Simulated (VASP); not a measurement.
## KCl: single point with PBE

KCl:

```
K Cl
1.0
     3.77081    0.00000    0.00000
     0.00000    3.77081    0.00000
     0.00000    0.00000    3.77081
K Cl
1 1
Direct
  0.00000 0.00000 0.00000
  0.50000 0.50000 0.50000
```

- Program: VASP 6.6.1
- Task: single point
- Functional: PBE
- Potentials or basis: VASP PAW PBE potentials, release 64 (K_sv, Cl)
- Cutoff: 500 eV
- k mesh: 2 × 2 × 2
- Occupations: gaussian, width 0.01 eV
- Spin: no spin polarisation

```yaml
Pressure: 2.5 GPa
Band_gap_on_the_k_mesh: 4.93 eV (least direct gap 5.15 eV)
```

Levels at points of the mesh, in eV from the valence-band top:
| k point | band 6 | band 7 | band 8 | band 9 | band 10 | band 11 |
| --- | --- | --- | --- | --- | --- | --- |
| (0.00, 0.00, 0.00) | -0.22 | -0.22 | -0.22 | 4.93 | 6.39 | 6.39 |
| (0.50, 0.00, 0.00) | -1.93 | -0.24 | -0.24 | 7.78 | 7.88 | 8.45 |
| (0.50, 0.50, 0.00) | -1.29 | -1.29 | 0.00 | 6.09 | 7.24 | 8.84 |
| (0.50, 0.50, 0.50) | -1.46 | -1.46 | -1.46 | 8.87 | 8.87 | 8.87 |

It took 6.4 s on 1 thread of AMD EPYC 7R13 Processor (Zen 3), on a shared host, peak memory 0.12 GiB.

Caveat: the k points lie up to 0.83 Å⁻¹ apart. Expect the measured gap to be larger: semilocal functionals such as PBE lack the derivative discontinuity.
